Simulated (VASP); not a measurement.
A run of VASP 6.6.1 is set up as follows.

The input INCAR:

```
  ALGO = Normal
  EDIFF = 1E-6
  ENCUT = 600
  GGA = PE
  GGA_COMPAT = F
  ISIF = 2
  ISMEAR = 0
  LASPH = T
  LCHARG = T
  LELF = T
  LREAL = F
  LVHAR = T
  LWAVE = F
  NBANDS = 21
  NELM = 120
  PREC = Accurate
  SIGMA = 0.1
```

File KPOINTS:

```
k-points
0
Gamma
  4 4 4
```

Contents of POSCAR:

```
Al2O
1.0
    0.0000000000      3.6274790373      3.6274790373
    3.6274790373      0.0000000000      3.6274790373
    3.6274790373      3.6274790373      0.0000000000
Al O
4 2
Direct
    0.6250000000      0.6250000000      0.1250000000
    0.6250000000      0.1250000000      0.6250000000
    0.1250000000      0.6250000000      0.6250000000
    0.6250000000      0.6250000000      0.6250000000
    0.2500000000      0.2500000000      0.2500000000
    0.0000000000      0.0000000000      0.0000000000
```

Potentials or basis: VASP PAW PBE potentials, release 64 (Al, O).

Command:

```console
$ cat potpaw_PBE.64/Al/POTCAR potpaw_PBE.64/O/POTCAR > POTCAR
$ mpirun -np 1 vasp_std > vasp.out
```

(1) Estimate the band gap on the k mesh.

(2) Predict the pressure.

Answers

(1) zero (bands 12 and 13 overlap by 0.96 eV).

(2) 0.0 GPa.

Caveat: the k points lie up to 0.38 Å⁻¹ apart, too coarse for converged energies and pressures of a metal.

Time and hardware: the PBE single point behind this (6 atoms in its input) took 41 s on one MPI rank of Intel Xeon 8481C. The host was shared with other jobs, which can slow a run.
